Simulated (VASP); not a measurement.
Fe, 1 atom in the cell. Symmetry: Fmmm, No. 69, orthorhombic system. The conventional cell has a = 3.087 Å, b = 3.930 Å, c = 4.000 Å, α = 90.00°, β = 90.00°, γ = 90.00°. Within 3.3 Å of Fe (site symmetry mmm) lie 14 Fe at 2.50 to 3.09 Å.  This cell differs from its parent crystal: equal xx and yy strain of +3 %.

```yaml
Program: VASP 6.6.1
Task: electric field gradients
Functional: LDA
Potentials_or_basis: VASP PAW LDA potentials, release 64 (Fe)
Cutoff: 520 eV
k_mesh: 16 × 16 × 16
Occupations: fermi-dirac, width 0.05 eV
Spin: collinear spin, ferromagnetic start
Starting_moments: "[3.0] μB"
Dipole_correction: no
Further_INCAR_settings: ALGO = Normal; EDIFF = 1e-08; NBANDS = 14
```

Potentials or basis: VASP PAW LDA potentials, release 64 (Fe).

Run with:

```bash
$ cat potpaw_LDA.64/Fe/POTCAR > POTCAR
$ mpirun -np 1 vasp_std > vasp.out
```

Hardware: 1 thread of AMD EPYC 9755 128-Core Processor, on a shared host.

Question: Estimate the wall time of this run.

Answer: Wall time 7 min on 1 thread of AMD EPYC 9755 128-Core Processor, on a shared host, peak memory 0.22 GiB. Counts: scf iterations 16, k points 621.
